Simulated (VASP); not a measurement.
# CCl2F2 (P1) in VASP: single point with PBEsol

Aim: the single point of CCl2F2 with PBEsol.

Everything below comes from runs of VASP 6.6.1. Logs are shortened: lines on timing, memory, paths and dates and some standing lists are left out, and cuts for length are marked.

## 1. The cell of the first run

The typed cell holds 10 atoms: a = 5.328 Å, b = 10.673 Å, c = 6.070 Å, α = 99.33°, β = 99.54°, γ = 57.17°.

## 2. Single point, PBEsol

INCAR

```
ALGO = Normal ; EDIFF = 1E-7
ENCUT = 520 ; GGA = PS
ISIF = 2 ; ISMEAR = -1
LASPH = True ; LCHARG = True
LELF = True ; LREAL = False
LVHAR = True ; LWAVE = False
NBANDS = 43 ; NELM = 80
PREC = Accurate ; SIGMA = 0.05
```

KPOINTS

```
k-points
0
Gamma
  4 2 4
```

POSCAR

```
CCl2F2
1.0
    4.6779168933     -2.5471656760     -0.1184442966
    9.3672859646      5.1099929051     -0.2170360157
   -0.9881982359      0.0116853812      5.9888568208
C Cl F
2 4 4
Direct
    0.9076225580      0.0376603883     -0.1072583028
    0.9343736257      0.5431941778      0.1079718601
    0.0044306501      0.5029587626      0.8231192618
    0.2202283589      0.3979864104      0.2704001601
    0.1700316161      0.8834856568      0.7252511935
   -0.0090017940      1.0023813780      0.1780511058
    0.6327921761      0.0648487603      0.8222817859
    0.9112543521      0.1588454108     -0.1312571446
    0.6709398369      0.5604789721      1.1270398103
    0.9189895026      0.6712221784      0.1869429214
```

Potentials or basis: VASP PAW PBE potentials, release 64 (C, Cl, F).

Started as:

```bash
> cat potpaw_PBE.64/C/POTCAR potpaw_PBE.64/Cl/POTCAR potpaw_PBE.64/F/POTCAR > POTCAR
> mpirun -np 1 vasp_std > vasp.out
```

OUTCAR:

```text
EDIFF = 1E-7
   ENCUT = 520
   GGA = PS
   ISIF = 2
   ISMEAR = -1
   LASPH = True
   LREAL = False
   NELM = 80
   PREC = Accurate

 ion  position               nearest neighbor table
   1  0.908  0.038  0.893-   7 1.34   8 1.34   6 1.76   5 1.77
   2  0.934  0.543  0.108-  10 1.34   9 1.34   3 1.76   4 1.77
   3  0.004  0.503  0.823-   2 1.76
   4  0.220  0.398  0.270-   2 1.77
   5  0.170  0.883  0.725-   1 1.77
   6  0.991  0.002  0.178-   1 1.76
   7  0.633  0.065  0.822-   1 1.34
   8  0.911  0.159  0.869-   1 1.34
   9  0.671  0.560  0.127-   2 1.34
  10  0.919  0.671  0.187-   2 1.34

  LATTYP: Found a triclinic cell.
 ALAT       =     5.3277564221
 B/A-ratio  =     1.9153184167
 C/A-ratio  =     1.1392881846
 COS(alpha) =     0.0036619756
 COS(beta)  =     0.1658020495
 COS(gamma) =     0.4771501421

  Lattice vectors:

 A1 = (   4.6779168933,  -2.5471656760,  -0.1184442966)
 A2 = (  -0.0114521780, -10.2043242571,  -0.0198525775)
 A3 = (   0.9881982359,  -0.0116853812,  -5.9888568208)

Analysis of symmetry for initial positions (statically):
=====================================================================
 Subroutine PRICEL returns:
 Original cell was already a primitive cell.

 Routine SETGRP: Setting up the symmetry group for a
 triclinic supercell.

 Subroutine GETGRP returns: Found  1 space group operations
 (whereof  1 operations were pure point group operations)
 out of a pool of  2 trial point group operations.

The static configuration has the point symmetry C_1 .

Analysis of symmetry for dynamics (positions and initial velocities):
=====================================================================
 Subroutine PRICEL returns:
 Original cell was already a primitive cell.

 Routine SETGRP: Setting up the symmetry group for a
 triclinic supercell.

 Subroutine GETGRP returns: Found  1 space group operations
 (whereof  1 operations were pure point group operations)
 out of a pool of  2 trial point group operations.

The dynamic configuration has the point symmetry C_1 .

 Subroutine INISYM returns: Found  1 space group operations
 (whereof  1 operations are pure point group operations),
 and found     1 'primitive' translations

----------------------------------------------------------------------------------------

                                     Primitive cell

  volume of cell :     284.9072

  direct lattice vectors                    reciprocal lattice vectors
     4.677916893 -2.547165676 -0.118444297     0.107422897 -0.196151129  0.018108167
     9.367285965  5.109992905 -0.217036016     0.053537534  0.097920770  0.008642961
    -0.988198236  0.011685381  5.988856821     0.004064749 -0.000330722  0.167648129

  length of vectors
     5.327756422 10.672636903  6.069849942     0.224372124  0.111935006  0.167697725

  position of ions in fractional coordinates (direct lattice)
     0.907622558  0.037660388  0.892741697
     0.934373626  0.543194178  0.107971860
     0.004430650  0.502958763  0.823119262
     0.220228359  0.397986410  0.270400160
     0.170031616  0.883485657  0.725251194
     0.990998206  0.002381378  0.178051106
     0.632792176  0.064848760  0.822281786
     0.911254352  0.158845411  0.868742855
     0.670939837  0.560478972  0.127039810
     0.918989503  0.671222178  0.186942921

  ion indices of the primitive-cell ions
   primitive index   ion index
                 1           1
                 2           2
                 3           3
                 4           4
                 5           5
                 6           6
                 7           7
                 8           8
                 9           9
                10          10

----------------------------------------------------------------------------------------

 KPOINTS: k-points

Automatic generation of k-mesh.
 Grid dimensions read from file:
 generate k-points for:    4    2    4

 Generating k-lattice:

  Cartesian coordinates                     Fractional coordinates (reciprocal lattice)
     0.026855724 -0.049037782  0.004527042     0.250000000 -0.000000000  0.000000000
     0.026768767  0.048960385  0.004321480     0.000000000  0.500000000 -0.000000000
     0.001016187 -0.000082681  0.041912032     0.000000000  0.000000000  0.250000000

  Length of vectors
     0.056093031  0.055967503  0.041924431

  Shift w.r.t. Gamma in fractional coordinates (k-lattice)
     0.000000000  0.000000000  0.000000000

 Subroutine IBZKPT returns following result:
 ===========================================

 Found     20 irreducible k-points:

 Following reciprocal coordinates:
            Coordinates               Weight
  0.000000  0.000000  0.000000      1.000000
  0.250000 -0.000000  0.000000      2.000000
  0.500000 -0.000000  0.000000      1.000000
  0.000000  0.500000  0.000000      1.000000
  0.250000  0.500000  0.000000      2.000000
  0.500000  0.500000  0.000000      1.000000
[... 12 lines left out ...]
  0.250000  0.500000  0.500000      2.000000
  0.500000  0.500000  0.500000      1.000000
   k-points           NKPTS =     20   k-points in BZ     NKDIM =     20   number of bands    NBANDS=     43
   number of dos      NEDOS =    301   number of ions     NIONS =     10
   total plane-waves  NPLWV = 153600
   dimension x,y,z NGX =    40 NGY =   80 NGZ =   48
   dimension x,y,z NGXF=    80 NGYF=  160 NGZF=   96
   ions per type =               2   4   4
   NGX,Y,Z   is equivalent  to a cutoff of  12.48, 12.46, 13.15 a.u.
   NGXF,Y,Z  is equivalent  to a cutoff of  24.96, 24.92, 26.29 a.u.
 SYSTEM =  unknown system
   PREC   = accura    normal or accurate (medium, high low for compatibility)
   ISTART =      0    job   : 0-new  1-cont  2-samecut
   ICHARG =      2    charge: 1-file 2-atom 10-const
   ISPIN  =      1    spin polarized calculation?
   LNONCOLLINEAR =      F non collinear calculations
   LSORBIT =      F    spin-orbit coupling
   LASPH  =      T    aspherical Exc in radial PAW
   ENCUT  =  520.0 eV  38.22 Ry    6.18 a.u.   9.91 19.84 11.29*2*pi/ulx,y,z
   NELM   =     80;   NELMIN=  2; NELMDL= -5     # of ELM steps
   EDIFF  = 0.1E-06   stopping-criterion for ELM
   LREAL  =      F    real-space projection
   EDIFFG = 0.1E-05   stopping-criterion for IOM
   NSW    =      0    number of steps for IOM
   IBRION =     -1    ionic relax: 0-MD 1-quasi-New 2-CG
   NFREE  =      0    steps in history (QN), initial steepest desc. (CG)
   ISIF   =      2    stress and relaxation
   ISYM   =      2    0-nonsym 1-usesym 2-fastsym
   POTIM  = 0.5000    time-step for ionic-motion
   TEBEG  =    0.0;   TEEND  =   0.0 temperature during run
   PSTRESS=    0.0 pullay stress
   NELECT =      64.0000    total number of electrons
   NUPDOWN=      -1.0000    fix difference up-down
   EMIN   =  10.00;   EMAX   =-10.00  energy-range for DOS
   EFERMI =   0.00;   METHOD = LEGACY
   ISMEAR =    -1;   SIGMA  =   0.05  broadening in eV -4-tet -1-fermi 0-gaus
   EFERMI_NEDOS =   21; number of points for ismear=-14 and -15
   IALGO  =     38    algorithm
   IMIX   =      4    mixing-type and parameters
     AMIX     =   0.40;   BMIX     =  1.00
     AMIX_MAG =   1.60;   BMIX_MAG =  1.00
  volume/ion in A,a.u.               =      28.49       192.26
  Fermi-wavevector in a.u.,A,eV,Ry     =   0.995177  1.880612 13.474903  0.990377
  Thomas-Fermi vector in A             =   2.127179
   LORBIT       =      0    0 simple, 1 ext, 2 COOP (PROOUT), +10 PAW based schemes
   GGA     = PS    functional components
   LHFCALC =     F    Hartree Fock is set to
   AEXX    =    0.0000 exact exchange contribution
   IVDW    =     0    specifies the selected vdW correction
   LEPSILON=     F    determine dielectric tensor
   LRPA    =     F    only Hartree local field effects (RPA)
 non-spin polarized calculation
  energy-cutoff  :      520.00
  volume of cell :      284.91
 maximum number of plane-waves:      7688
   NGX = 19   NGY = 39   NGZ = 23

 number of electron      64.0000006 magnetization

 Free energy of the ion-electron system (eV)
  ---------------------------------------------------
  ext. energy  EPLUGINS =         0.00000000
  ---------------------------------------------------
  free energy    TOTEN  =       -45.18220710 eV

  energy without entropy =      -45.18220710  energy(sigma->0) =      -45.18220710

 E-fermi :  -2.4651     XC(G=0):  -6.1288

 val. band max:       -3.7173629600   @ k =   0.0000   0.0000   0.0000
 cond. band min:       2.0145887160   @ k =   0.0000   0.0000   0.0000
 fundamental gap:      5.7319516761
 Fermi energy:        -2.4651057625

 k-point     1 :       0.0000    0.0000    0.0000
  band No.  band energies     occupation
      1     -29.1255      2.00000
      2     -29.1203      2.00000
      3     -27.3289      2.00000
      4     -27.3219      2.00000
      5     -18.8733      2.00000
      6     -18.8687      2.00000
[... 35 lines left out ...]
     42       6.0063      0.00000
     43       6.3048      0.00000

 k-point     2 :       0.2500   -0.0000    0.0000
  band No.  band energies     occupation
      1     -29.1233      2.00000
      2     -29.1179      2.00000
      3     -27.3322      2.00000
      4     -27.3260      2.00000
      5     -18.8767      2.00000
      6     -18.8697      2.00000
[... 35 lines left out ...]
     42       6.1919      0.00000
     43       6.3165      0.00000

 k-point     3 :       0.5000   -0.0000    0.0000
  band No.  band energies     occupation
      1     -29.1211      2.00000
      2     -29.1153      2.00000
      3     -27.3353      2.00000
      4     -27.3300      2.00000
      5     -18.8799      2.00000
      6     -18.8707      2.00000
[... 735 lines left out ...]
      6     -18.8355      2.00000
[... 35 lines left out ...]
     42       5.6675      0.00000
     43       6.1925      0.00000

 k-point    20 :       0.5000    0.5000    0.5000
  band No.  band energies     occupation
      1     -29.1210      2.00000
      2     -29.1152      2.00000
      3     -27.3352      2.00000
      4     -27.3301      2.00000
      5     -18.8438      2.00000
      6     -18.8371      2.00000
[... 35 lines left out ...]
     42       5.9944      0.00000
     43       6.1308      0.00000

------------------------ aborting loop because EDIFF is reached ----------------------------------------

  FORCE on cell =-STRESS in cart. coord.  units (eV):
  Direction    XX          YY          ZZ          XY          YZ          ZX
  --------------------------------------------------------------------------------------
  -------------------------------------------------------------------------------------
  Total        1.4429850      0.2595755     -0.6035364     -0.0929079     -0.0078521      0.2419169
  in kB        8.1146363      1.4597246     -3.3939910     -0.5224680     -0.0441565      1.3604216
  external PRESSURE =       2.0601233 kB  Pullay stress =       0.0000000 kB

 VOLUME and BASIS-vectors are now :
 -----------------------------------------------------------------------------
  energy-cutoff  :      520.00
  volume of cell :      284.91
      direct lattice vectors                 reciprocal lattice vectors
     4.677916893 -2.547165676 -0.118444297     0.107422897 -0.196151129  0.018108167
     9.367285965  5.109992905 -0.217036016     0.053537534  0.097920770  0.008642961
    -0.988198236  0.011685381  5.988856821     0.004064749 -0.000330722  0.167648129

 POSITION                                       TOTAL-FORCE (eV/Angst)
 -----------------------------------------------------------------------------------
      3.71635     -2.10899      5.23083        -0.094674     -0.659430      0.258980
      9.35248      0.39698      0.41806         0.018018     -0.662362     -0.269738
      3.91868      2.56845      4.81986        -0.014261      0.023350      0.099757
      4.49105      1.47591      1.50693         0.010055      0.082541     -0.055149
      8.35456      4.08998      4.13154         0.002645      0.081057      0.056791
      4.48216     -2.50999      0.94843         0.013352      0.023258     -0.099485
      2.75503     -1.27084      4.83550        -0.360524      0.321199     -0.151124
      4.89223     -1.49927      5.06037         0.440863      0.233649     -0.066053
      8.26323      1.15653      0.55971        -0.409820      0.290043      0.055676
     10.40175      1.09131      0.86505         0.394344      0.266695      0.170346
 -----------------------------------------------------------------------------------
    total drift:                               -0.000804      0.001819     -0.000225

  FREE ENERGIE OF THE ION-ELECTRON SYSTEM (eV)
  ---------------------------------------------------
  free  energy   TOTEN  =       -45.1822070990 eV

  energy  without entropy=      -45.1822070990  energy(sigma->0) =      -45.18220710
```

Run time: 2.6 min. Hardware: 1 thread of Intel Xeon 6975P-C (Granite Rapids), shared host; peak memory 0.51 GiB.

Results:

```yaml
Free_energy: -45.1822 eV
Pressure: 0.2 GPa
Largest_force: 0.715 eV/Å
Band_gap_on_the_k_mesh: 5.73 eV
```

Forces in eV/Å, atoms in the order of the input:
```
C   -0.095 -0.659  0.259
C    0.018 -0.662 -0.270
Cl  -0.014  0.023  0.100
Cl   0.010  0.083 -0.055
Cl   0.003  0.081  0.057
Cl   0.013  0.023 -0.099
F   -0.361  0.321 -0.151
F    0.441  0.234 -0.066
F   -0.410  0.290  0.056
F    0.394  0.267  0.170
```

Caveat: this functional lacks dispersion, which holds the molecules together, so the pressure and a relaxed volume are unreliable; the PAW data sets were made with another functional, which shifts forces and pressure a little. A k mesh can miss the band edges.
